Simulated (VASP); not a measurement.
Runs of VASP 6.6.1 on RaSe. The structure is that of space group F-43m (No. 216), or close to it. The cells are those of the table. 

```tsv
cell	k mesh	gap on the mesh (eV)	pressure (GPa)
a = 5.243 Å, angles 60.0°, 2 atoms	4 × 4 × 4	1.90	0.0
a = 5.266 Å, angles 60.0°, 2 atoms	4 × 4 × 4	1.90	(a)
a = 5.277 Å, angles 60.0°, 2 atoms	6 × 6 × 6	(b)	-0.4
a = 5.207 Å, angles 60.0°, 2 atoms	6 × 6 × 6	1.92	0.5
a = 5.243 Å, angles 60.0°, 2 atoms	6 × 6 × 6	1.91	0.0
```

Alike in all rows: task single point; level PBEsol; potentials or basis VASP PAW PBE potentials, release 64 (Ra_sv, Se); no spin polarisation; cutoff (eV) 500; smearing gaussian 0.05 eV.

Question: Fill in the values left out.

Answer: (a) -0.3; (b) 1.89.

Caveats: the PAW data sets were made with another functional, which shifts forces and pressure a little; spin-orbit coupling is left out, which moves the levels of the heavy elements.

A k mesh can miss the band edges, and the runs leave out spin-orbit coupling on Ra, Se.

Timing: 5 timed runs behind this (PBEsol single point; inputs of 2 atoms) took 36 to 64 s of wall time each (median 42 s), on one MPI rank of AMD EPYC 7R43 (Zen 3). Launch command: `mpirun -np 1 vasp_std > vasp.out`. The hosts were shared with other jobs, which can slow a run.
